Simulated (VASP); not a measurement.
Here is a VASP 6.6.1 calculation.

File INCAR:

```
  ALGO = Normal
  DIPOL = 0.5 0.5 0.294
  EDIFF = 1E-7
  ENCUT = 520
  GGA = PE
  IDIPOL = 3
  ISIF = 2
  ISMEAR = -1
  LASPH = T
  LCHARG = F
  LDIPOL = T
  LREAL = F
  LWAVE = F
  NBANDS = 20
  NELM = 80
  PREC = Accurate
  SIGMA = 0.02
```

Contents of KPOINTS:

```
k-points
0
Gamma
  12 12 1
```

The input POSCAR:

```
TeWO
1.0
    3.1729585529      0.0000000000      0.0000000000
   -1.5864792765      2.7478627119      0.0000000000
    0.0000000000      0.0000000000     30.6454919224
W O Te
1 1 1
Direct
    0.3333333333      0.6666666667      0.3033886554
    0.6666666667      0.3333333333      0.3381098382
    0.6666666667      0.3333333333      0.2395446324
```

Potentials or basis: VASP PAW PBE potentials, release 64 (W_sv, O, Te).

Command:

```bash
$ cat potpaw_PBE.64/W_sv/POTCAR potpaw_PBE.64/O/POTCAR potpaw_PBE.64/Te/POTCAR > POTCAR
$ mpirun -np 1 vasp_std > vasp.out
```

Task: What does it give for the largest force?

Result: 0.405 eV/Å.

Task: What does it give for the band gap on the k mesh?

Result: 0.73 eV, indirect (least direct gap 1.69 eV).

Forces on the atoms (eV/Å):
```
W    0.000  0.000  0.045
O    0.000  0.000  0.359
Te   0.000  0.000 -0.405
```

Caveat: spin-orbit coupling is left out, which moves the levels of the heavy elements.

The PBE single point behind this (3 atoms in its input) took 2.1 min (wall time) on one MPI rank of AMD EPYC 9R45 (Zen 5). The host was shared with other jobs, which can slow a run.
